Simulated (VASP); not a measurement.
# AlAs (F-43m) in VASP: settings compared

The runs below take AlAs through single point, with PBE, HSE06.

Everything below comes from runs of VASP 6.6.1. Logs are shortened: lines on timing, memory, paths and dates and some standing lists are left out, and cuts for length are marked.

**1. The cell of the first run**

It takes space group F-43m (No. 216, cubic). The conventional cell has a = 5.678 Å, b = 5.678 Å, c = 5.678 Å, α = 90.00°, β = 90.00°, γ = 90.00°. Al (site symmetry -43m) has 4 As at 2.46 Å within 3.2 Å. Within 3.2 Å of As (site symmetry -43m) lie 4 Al at 2.46 Å.

**2. Single point, PBE**

Input file INCAR:

```
SYSTEM = AlAs
  ALGO = Normal
  EDIFF = 1E-6
  ENCUT = 500
  GGA = PE
  GGA_COMPAT = .FALSE.
  ISIF = 2
  ISMEAR = 0
  LASPH = .TRUE.
  LCHARG = .FALSE.
  LREAL = .FALSE.
  LWAVE = .FALSE.
  NBANDS = 11
  NELM = 120
  PREC = Accurate
  SIGMA = 0.01
```

Input file KPOINTS:

```
k-points
0
G
  8 8 8
  0 0 0
```

Input file POSCAR:

```
AlAs
1.0
    0.0000000000      2.8389246373      2.8389246373
    2.8389246373      0.0000000000      2.8389246373
    2.8389246373      2.8389246373      0.0000000000
Al As
1 1
Direct
    0.0000000000      0.0000000000      0.0000000000
    0.2500000000      0.2500000000      0.2500000000
```

Potentials or basis: VASP PAW PBE potentials, release 64 (Al, As).

On the command line:

```bash
$ cat potpaw_PBE.64/Al/POTCAR potpaw_PBE.64/As/POTCAR > POTCAR
$ mpirun -np 1 vasp_std > vasp.out
```

OUTCAR:

```text
SYSTEM = AlAs
   EDIFF = 1E-6
   ENCUT = 500
   GGA = PE
   ISIF = 2
   ISMEAR = 0
   LASPH = .TRUE.
   LREAL = .FALSE.
   NELM = 120
   PREC = Accurate

 ion  position               nearest neighbor table
   1  0.000  0.000  0.000-   2 2.46   2 2.46   2 2.46   2 2.46
   2  0.250  0.250  0.250-   1 2.46   1 2.46   1 2.46   1 2.46

  LATTYP: Found a face centered cubic cell.
 ALAT       =     5.6778492746

  Lattice vectors:

 A1 = (   0.0000000000,   2.8389246373,   2.8389246373)
 A2 = (   2.8389246373,   0.0000000000,   2.8389246373)
 A3 = (   2.8389246373,   2.8389246373,   0.0000000000)

Analysis of symmetry for initial positions (statically):
=====================================================================
 Subroutine PRICEL returns:
 Original cell was already a primitive cell.

 Routine SETGRP: Setting up the symmetry group for a
 face centered cubic supercell.

 Subroutine GETGRP returns: Found 24 space group operations
 (whereof 24 operations were pure point group operations)
 out of a pool of 48 trial point group operations.

The static configuration has the point symmetry T_d .

Analysis of symmetry for dynamics (positions and initial velocities):
=====================================================================
 Subroutine PRICEL returns:
 Original cell was already a primitive cell.

 Routine SETGRP: Setting up the symmetry group for a
 face centered cubic supercell.

 Subroutine GETGRP returns: Found 24 space group operations
 (whereof 24 operations were pure point group operations)
 out of a pool of 48 trial point group operations.

The dynamic configuration has the point symmetry T_d .

 Subroutine INISYM returns: Found 24 space group operations
 (whereof 24 operations are pure point group operations),
 and found     1 'primitive' translations

----------------------------------------------------------------------------------------

                                     Primitive cell

  volume of cell :      45.7606

  direct lattice vectors                    reciprocal lattice vectors
     0.000000000  2.838924637  2.838924637    -0.176123027  0.176123027  0.176123027
     2.838924637  0.000000000  2.838924637     0.176123027 -0.176123027  0.176123027
     2.838924637  2.838924637  0.000000000     0.176123027  0.176123027 -0.176123027

  length of vectors
     4.014845725  4.014845725  4.014845725     0.305054031  0.305054031  0.305054031

  position of ions in fractional coordinates (direct lattice)
     0.000000000  0.000000000  0.000000000
     0.250000000  0.250000000  0.250000000

  ion indices of the primitive-cell ions
   primitive index   ion index
                 1           1
                 2           2

----------------------------------------------------------------------------------------

 KPOINTS: k-points

Automatic generation of k-mesh.
 Grid dimensions read from file:
 generate k-points for:    8    8    8

 Generating k-lattice:

  Cartesian coordinates                     Fractional coordinates (reciprocal lattice)
    -0.022015378  0.022015378  0.022015378     0.125000000  0.000000000  0.000000000
     0.022015378 -0.022015378  0.022015378     0.000000000  0.125000000  0.000000000
     0.022015378  0.022015378 -0.022015378     0.000000000  0.000000000  0.125000000

  Length of vectors
     0.038131754  0.038131754  0.038131754

  Shift w.r.t. Gamma in fractional coordinates (k-lattice)
     0.000000000  0.000000000  0.000000000

 Subroutine IBZKPT returns following result:
 ===========================================

 Found     29 irreducible k-points:

 Following reciprocal coordinates:
            Coordinates               Weight
  0.000000  0.000000  0.000000      1.000000
  0.125000  0.000000  0.000000      8.000000
  0.250000  0.000000  0.000000      8.000000
  0.375000  0.000000  0.000000      8.000000
  0.500000  0.000000  0.000000      4.000000
  0.125000  0.125000  0.000000      6.000000
[... 16 lines left out ...]
  0.500000  0.250000  0.125000     48.000000
 -0.375000  0.250000  0.125000     24.000000
 [... further k-points ...]
   k-points           NKPTS =     29   k-points in BZ     NKDIM =     29   number of bands    NBANDS=     11
   number of dos      NEDOS =    301   number of ions     NIONS =      2
   total plane-waves  NPLWV =  27000
   dimension x,y,z NGX =    30 NGY =   30 NGZ =   30
   dimension x,y,z NGXF=    60 NGYF=   60 NGZF=   60
   ions per type =               1   1
   NGX,Y,Z   is equivalent  to a cutoff of  12.42, 12.42, 12.42 a.u.
   NGXF,Y,Z  is equivalent  to a cutoff of  24.84, 24.84, 24.84 a.u.
 SYSTEM =  AlAs
   PREC   = accura    normal or accurate (medium, high low for compatibility)
   ISTART =      0    job   : 0-new  1-cont  2-samecut
   ICHARG =      2    charge: 1-file 2-atom 10-const
   ISPIN  =      1    spin polarized calculation?
   LNONCOLLINEAR =      F non collinear calculations
   LSORBIT =      F    spin-orbit coupling
   LASPH  =      T    aspherical Exc in radial PAW
   ENCUT  =  500.0 eV  36.75 Ry    6.06 a.u.   7.32  7.32  7.32*2*pi/ulx,y,z
   NELM   =    120;   NELMIN=  2; NELMDL= -5     # of ELM steps
   EDIFF  = 0.1E-05   stopping-criterion for ELM
   LREAL  =      F    real-space projection
   EDIFFG = 0.1E-04   stopping-criterion for IOM
   NSW    =      0    number of steps for IOM
   IBRION =     -1    ionic relax: 0-MD 1-quasi-New 2-CG
   NFREE  =      0    steps in history (QN), initial steepest desc. (CG)
   ISIF   =      2    stress and relaxation
   ISYM   =      2    0-nonsym 1-usesym 2-fastsym
   POTIM  = 0.5000    time-step for ionic-motion
   TEBEG  =    0.0;   TEEND  =   0.0 temperature during run
   PSTRESS=    0.0 pullay stress
   NELECT =       8.0000    total number of electrons
   NUPDOWN=      -1.0000    fix difference up-down
   EMIN   =  10.00;   EMAX   =-10.00  energy-range for DOS
   EFERMI =   0.00;   METHOD = LEGACY
   ISMEAR =     0;   SIGMA  =   0.01  broadening in eV -4-tet -1-fermi 0-gaus
   EFERMI_NEDOS =   21; number of points for ismear=-14 and -15
   IALGO  =     38    algorithm
   IMIX   =      4    mixing-type and parameters
     AMIX     =   0.40;   BMIX     =  1.00
     AMIX_MAG =   1.60;   BMIX_MAG =  1.00
  volume/ion in A,a.u.               =      22.88       154.40
  Fermi-wavevector in a.u.,A,eV,Ry     =   0.915393  1.729842 11.400927  0.837945
  Thomas-Fermi vector in A             =   2.040129
   LORBIT       =      0    0 simple, 1 ext, 2 COOP (PROOUT), +10 PAW based schemes
   GGA     = PE    functional components
   LHFCALC =     F    Hartree Fock is set to
   AEXX    =    0.0000 exact exchange contribution
   IVDW    =     0    specifies the selected vdW correction
   LEPSILON=     F    determine dielectric tensor
   LRPA    =     F    only Hartree local field effects (RPA)
 non-spin polarized calculation
 Gauss-broadening in eV      SIGMA  =   0.01
  energy-cutoff  :      500.00
  volume of cell :       45.76
 maximum number of plane-waves:      1211
 NGX is ok and might be reduce to    30
   NGX = 15   NGY = 15   NGZ = 15

 number of electron       7.9999999 magnetization

 Free energy of the ion-electron system (eV)
  ---------------------------------------------------
  ext. energy  EPLUGINS =         0.00000000
  ---------------------------------------------------
  free energy    TOTEN  =        -9.37958214 eV

  energy without entropy =       -9.37958214  energy(sigma->0) =       -9.37958214

 E-fermi :   3.9360     XC(G=0):  -9.0065

 val. band max:        3.8130483223   @ k =   0.0000   0.0000   0.0000
 cond. band min:       5.2633598490   @ k =   0.5000   0.5000   0.0000
 fundamental gap:      1.4503115267
 Fermi energy:         3.9360120611

 k-point     1 :       0.0000    0.0000    0.0000
  band No.  band energies     occupation
      1      -8.0014      2.00000
      2       3.8130      2.00000
      3       3.8130      2.00000
      4       3.8130      2.00000
      5       5.8025      0.00000
      6       8.0848      0.00000
      7       8.0848      0.00000
      8       8.0848      0.00000
      9      12.6353      0.00000
     10      12.8068      0.00000
     11      12.8068      0.00000

 k-point     2 :       0.1250    0.0000    0.0000
  band No.  band energies     occupation
      1      -7.8502      2.00000
      2       2.3880      2.00000
      3       3.6533      2.00000
      4       3.6533      2.00000
      5       6.5585      0.00000
      6       8.3647      0.00000
      7       8.3647      0.00000
      8       8.4807      0.00000
      9      12.2096      0.00000
     10      12.2096      0.00000
     11      13.3557      0.00000

 k-point     3 :       0.2500    0.0000    0.0000
  band No.  band energies     occupation
      1      -7.4310      2.00000
      2       0.4437      2.00000
      3       3.3378      2.00000
      4       3.3378      2.00000
      5       6.3929      0.00000
      6       8.7074      0.00000
      7       8.7074      0.00000
      8      10.2147      0.00000
      9      12.1049      0.00000
     10      12.1049      0.00000
     11      13.1839      0.00000

 k-point     4 :       0.3750    0.0000    0.0000
  band No.  band energies     occupation
      1      -6.8897      2.00000
      2      -1.0905      2.00000
      3       3.0856      2.00000
      4       3.0856      2.00000
      5       6.0518      0.00000
      6       8.6001      0.00000
      7       8.6001      0.00000
      8      11.4983      0.00000
      9      13.3896      0.00000
     10      13.3896      0.00000
     11      13.4967      0.00000
[... 239 lines left out ...]
 k-point    22 :       0.3750    0.2500    0.1250
  band No.  band energies     occupation
      1      -7.0803      2.00000
      2       0.0634      2.00000
      3       1.8777      2.00000
      4       2.8450      2.00000
      5       7.3975      0.00000
      6       8.0478      0.00000
      7       9.1072      0.00000
      8      10.3086      0.00000
      9      11.9561      0.00000
     10      14.2131      0.00000
     11      15.7864      0.00000

 k-point    23 :       0.5000    0.2500    0.1250
  band No.  band energies     occupation
      1      -6.5934      2.00000
      2      -0.9410      2.00000
      3       1.2960      2.00000
      4       2.4672      2.00000
      5       7.4762      0.00000
      6       8.2552      0.00000
      7       9.5759      0.00000
      8      10.6506      0.00000
      9      13.1148      0.00000
     10      14.3223      0.00000
     11      15.9452      0.00000

 k-point    24 :      -0.3750    0.2500    0.1250
  band No.  band energies     occupation
      1      -6.3424      2.00000
      2      -1.4156      2.00000
      3       1.1453      2.00000
      4       2.2860      2.00000
      5       7.4613      0.00000
      6       8.0489      0.00000
      7      10.4577      0.00000
      8      11.4214      0.00000
      9      12.1368      0.00000
     10      14.7883      0.00000
     11      16.0576      0.00000

 [... further k-points ...]
[... 5 lines left out ...]
  --------------------------------------------------------------------------------------
  -------------------------------------------------------------------------------------
  Total        0.5917229      0.5917229      0.5917229      0.0000000      0.0000000      0.0000000
  in kB       20.7174997     20.7174997     20.7174997      0.0000000      0.0000000      0.0000000
  external PRESSURE =      20.7174997 kB  Pullay stress =       0.0000000 kB

 VOLUME and BASIS-vectors are now :
 -----------------------------------------------------------------------------
  energy-cutoff  :      500.00
  volume of cell :       45.76
      direct lattice vectors                 reciprocal lattice vectors
     0.000000000  2.838924637  2.838924637    -0.176123027  0.176123027  0.176123027
     2.838924637  0.000000000  2.838924637     0.176123027 -0.176123027  0.176123027
     2.838924637  2.838924637  0.000000000     0.176123027  0.176123027 -0.176123027

 POSITION                                       TOTAL-FORCE (eV/Angst)
 -----------------------------------------------------------------------------------
      0.00000      0.00000      0.00000         0.000000      0.000000      0.000000
      1.41946      1.41946      1.41946        -0.000000     -0.000000     -0.000000
 -----------------------------------------------------------------------------------
    total drift:                               -0.000000     -0.000000     -0.000000

  FREE ENERGIE OF THE ION-ELECTRON SYSTEM (eV)
  ---------------------------------------------------
  free  energy   TOTEN  =        -9.3795821365 eV

  energy  without entropy=       -9.3795821365  energy(sigma->0) =       -9.37958214
```

Run time: 14 s. Hardware: 1 thread of Intel Xeon 6975P-C (Granite Rapids), shared host; peak memory 0.16 GiB.

What came out:

- Free energy: -9.3796 eV
- Pressure: 2.1 GPa
- Band gap on the k mesh: 1.45 eV (least direct gap 1.99 eV)

**3. Single point, HSE06**

POSCAR is that of step 2.

Input file INCAR.step1:

```
PREC = Accurate
ENCUT = 400
EDIFF = 1E-5
ISMEAR = 0
SIGMA = 0.01
LREAL = F
LASPH = T
NELM = 120
ALGO = Normal
ISIF = 2
LWAVE = T
NBANDS = 11
GGA = PE
GGA_COMPAT = F
```

Input file INCAR.step2:

```
PREC = Accurate
ENCUT = 400
EDIFF = 1E-6
ISMEAR = 0
SIGMA = 0.01
LREAL = F
LASPH = T
NELM = 120
ALGO = Normal
ISIF = 2
LWAVE = F
LCHARG = T
GGA = PE
LHFCALC = T
HFSCREEN = 0.2079
PRECFOCK = Normal
LELF = T
LVHAR = T
NBANDS = 11
ISTART = 1
GGA_COMPAT = F
```

Input file KPOINTS:

```
Automatic mesh
0
Gamma
  4 4 4
```

Potentials or basis: VASP PAW PBE potentials, release 64 (Al, As).

On the command line:

```bash
$ cat potpaw_PBE.64/Al/POTCAR potpaw_PBE.64/As/POTCAR > POTCAR
$ cp INCAR.step1 INCAR
$ mpirun -np 1 vasp_std > vasp.out
$ cp INCAR.step2 INCAR
$ mpirun -np 1 vasp_std > vasp.out
```

It took 1.8 min on 1 thread of Intel Xeon 6975P-C (Granite Rapids), shared host; peak memory 0.25 GiB.

Results (log left out):

```
Free energy            : -10.8720 eV
Pressure               : 0.2 GPa
Band gap on the k mesh : 2.11 eV (least direct gap 2.89 eV)
```

Levels at points of the mesh, in eV from the valence-band top:
```tsv
k point	band 1	band 2	band 3	band 4	band 5	band 6	band 7	band 8
(0.00, 0.00, 0.00)	-13.01	0.00	0.00	0.00	2.89	5.13	5.13	5.13
(0.50, 0.00, 0.00)	-11.42	-6.07	-0.89	-0.89	2.90	5.54	5.54	8.69
(0.50, 0.50, 0.00)	-10.80	-5.93	-2.35	-2.35	2.11	3.00	11.58	11.58
```

Caveat: the k points lie up to 0.48 Å⁻¹ apart; the PAW data sets were made with another functional, which shifts forces and pressure a little. A k mesh can miss the band edges.

**4. Single point, HSE06**

POSCAR is that of step 3.

Input file INCAR.step1:

```
SYSTEM = AlAs
  PREC = Accurate
  ENCUT = 400
  EDIFF = 1E-5
  ISMEAR = 0
  SIGMA = 0.01
  LREAL = .False.
  LASPH = .True.
  NELM = 120
  ALGO = Normal
  ISIF = 2
  LWAVE = .True.
  LCHARG = .False.
  NBANDS = 11
  GGA = PE
  GGA_COMPAT = .False.
```

Input file INCAR.step2:

```
SYSTEM = AlAs
  PREC = Accurate
  ENCUT = 400
  EDIFF = 1E-6
  ISMEAR = 0
  SIGMA = 0.01
  LREAL = .False.
  LASPH = .True.
  NELM = 120
  ALGO = Normal
  ISIF = 2
  LWAVE = .False.
  LCHARG = .False.
  GGA = PE
  LHFCALC = .True.
  HFSCREEN = 0.2079
  PRECFOCK = Normal
  NBANDS = 11
  ISTART = 1
  GGA_COMPAT = .False.
```

Input file KPOINTS:

```
Automatic mesh
0
Gamma
  4 4 4
  0 0 0
```

On the command line:

```bash
$ cat potpaw_PBE.64/Al/POTCAR potpaw_PBE.64/As/POTCAR > POTCAR
$ cp INCAR.step1 INCAR
$ mpirun -np 1 vasp_std > vasp.out
$ cp INCAR.step2 INCAR
$ mpirun -np 1 vasp_std > vasp.out
```

It took 92 s on 1 thread of Intel Xeon 6975P-C (Granite Rapids), shared host; peak memory 0.26 GiB.

The run converged. Its results:

| Quantity | Value |
| --- | --- |
| Free energy | -10.8720 eV |
| Pressure | 0.2 GPa |
| Band gap on the k mesh | 2.11 eV (least direct gap 2.89 eV) |

Levels at points of the mesh, in eV from the valence-band top:
```
           k point  band 2  band 3  band 4  band 5  band 6  band 7
(0.00, 0.00, 0.00)    0.00    0.00    0.00    2.89    5.13    5.13
(0.50, 0.00, 0.00)   -6.07   -0.89   -0.89    2.90    5.54    5.54
(0.50, 0.50, 0.00)   -5.93   -2.35   -2.35    2.11    3.00   11.58
```

Caveat: the k points lie up to 0.48 Å⁻¹ apart; the PAW data sets were made with another functional, which shifts forces and pressure a little. A k mesh can miss the band edges.
